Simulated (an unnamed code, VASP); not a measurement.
**Two plane-wave programs on CsBr**

The input INCAR:

```
SYSTEM = CsBr
PREC = Accurate ; ENCUT = 500
EDIFF = 1E-6 ; ISMEAR = 0
SIGMA = 0.02 ; LREAL = .FALSE.
LASPH = .TRUE. ; NELM = 120
ALGO = Normal ; ISIF = 2
LWAVE = .FALSE. ; LCHARG = .FALSE.
GGA = PE ; NBANDS = 15
GGA_COMPAT = .FALSE.
```

File KPOINTS:

```
Automatic mesh
0
G
  6 6 6
  0 0 0
```

Contents of POSCAR:

```
CsBr
1.0
    4.2997073633      0.0000000000      0.0000000000
    0.0000000000      4.2997073633      0.0000000000
    0.0000000000      0.0000000000      4.2997073633
Cs Br
1 1
Direct
    0.0000000000      0.0000000000      0.0000000000
    0.5000000000      0.5000000000      0.5000000000
```

Input for the unnamed code:

```yaml
crystal:
  lattice:
    - [4.2997073633, 0.0, 0.0]
    - [0.0, 4.2997073633, 0.0]
    - [0.0, 0.0, 4.2997073633]
  atoms:
    - { symbol: Cs, position: [0.0, 0.0, 0.0] }
    - { symbol: Br, position: [0.5, 0.5, 0.5] }
basis:
  ecutwfc: 420
kpoints:
  mp_grid: { grid: [6, 6, 6] }
hamiltonian:
  xc: pbe
scf:
  occupations: { method: gaussian, width: 0.02 }
output:
  forces: true
  stress: true
  eigenvalues: true
```

Alike in both runs: task single point; functional PBE; k mesh 6 × 6 × 6; occupations gaussian, width 0.02 eV; no spin polarisation.

|  | VASP | unnamed code |
| --- | --- | --- |
| version | VASP 6.6.1 | unnamed code |
| potentials or method | VASP PAW PBE potentials, release 64 (Cs_sv, Br), cutoff 500 eV | scalar-relativistic, plane waves, PAW |
| valence electrons in the cell | 16 | 16 |

The unnamed code gave:

```
gap on the k mesh at the Fermi level (eV) : 4.49
least direct gap on the mesh (eV)         : 4.49
pressure (GPa)                            : 0.9
```

Question: Which values does VASP return?

Answer: gap on the k mesh at the Fermi level (eV): 4.48; least direct gap on the mesh (eV): 4.48; pressure (GPa): 0.9.

The functional is the same, so the differences come from potentials, cutoffs and numerics.

Neither program's run includes spin-orbit coupling.

Run times:

- unnamed code: 1.5 s of wall time on 1 thread of an Arm Neoverse V1, started by `dft run input.yaml --threads 1 --pin off --max-ram 2560MiB --backend cpu --events-out ev --progress --plain --runs-dir out`.

Each run was timed once on a shared host, so it is rough. A time includes anything else that the run computed. The unnamed code was a development build.
